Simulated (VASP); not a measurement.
Set up this calculation in VASP 6.6.1, as the native input.

| Quantity | Value |
| --- | --- |
| Task | single point |
| Functional | PBE |
| Potentials or basis | VASP PAW PBE potentials, release 64 (Hf_pv, H) |
| Cutoff | 500 eV |
| k mesh | 5 × 5 × 2 |
| Occupations | gaussian, width 0.2 eV |
| Spin | no spin polarisation |
| Dipole correction | no |
| Further INCAR settings | ALGO = Normal; EDIFF = 1e-06; NBANDS = 26 |

The structure of Hf3H4 lies in POSCAR:

```
Hf3H4
1.0
    3.5071282012     -0.0000000027      0.0000000000
   -1.7535640983      3.0372621179      0.0000000000
    0.0000000000      0.0000000000      7.9066941054
Hf H
3 4
Direct
    0.3333333333      0.6666666667      0.8865295420
    0.0000000000      0.0000000000      0.5810548803
    0.0000000000      0.0000000000      0.1909535242
    0.1772092403      0.8227907597      0.3879546814
    0.1772092403      0.3544184806      0.3879546814
    0.6455815194      0.8227907597      0.3879546814
    0.6666666667      0.3333333333      0.7317750694
```

The cell was generated, and may not be a known phase.

These files were run (other wordings do the same):

INCAR

```
SYSTEM = Hf3H4
ALGO = Normal ; EDIFF = 1E-6
ENCUT = 500 ; GGA = PE
GGA_COMPAT = .FALSE. ; ISIF = 2
ISMEAR = 0 ; LASPH = .TRUE.
LCHARG = .TRUE. ; LELF = .TRUE.
LREAL = .FALSE. ; LVHAR = .TRUE.
LWAVE = .FALSE. ; NBANDS = 26
NELM = 120 ; PREC = Accurate
SIGMA = 0.2
```

KPOINTS

```
k-points
0
G
  5 5 2
  0 0 0
```

Potentials or basis: VASP PAW PBE potentials, release 64 (Hf_pv, H).

Command:

```console
$ cat potpaw_PBE.64/Hf_pv/POTCAR potpaw_PBE.64/H/POTCAR > POTCAR
$ mpirun -np 1 vasp_std > vasp.out
```

Results of the run:

```yaml
Pressure: -0.5 GPa
Largest_force: 0.054 eV/Å
Band_gap_on_the_k_mesh: zero (bands 17 and 18 overlap by 0.82 eV)
```

Caveat: the k points lie up to 0.41 Å⁻¹ apart, too coarse for converged energies and pressures of a metal; spin-orbit coupling is left out, which moves the levels of the heavy elements.

It used 41 s of CPU time on 1 thread of Intel(R) Xeon(R) Processor (Emerald Rapids), on a shared host.
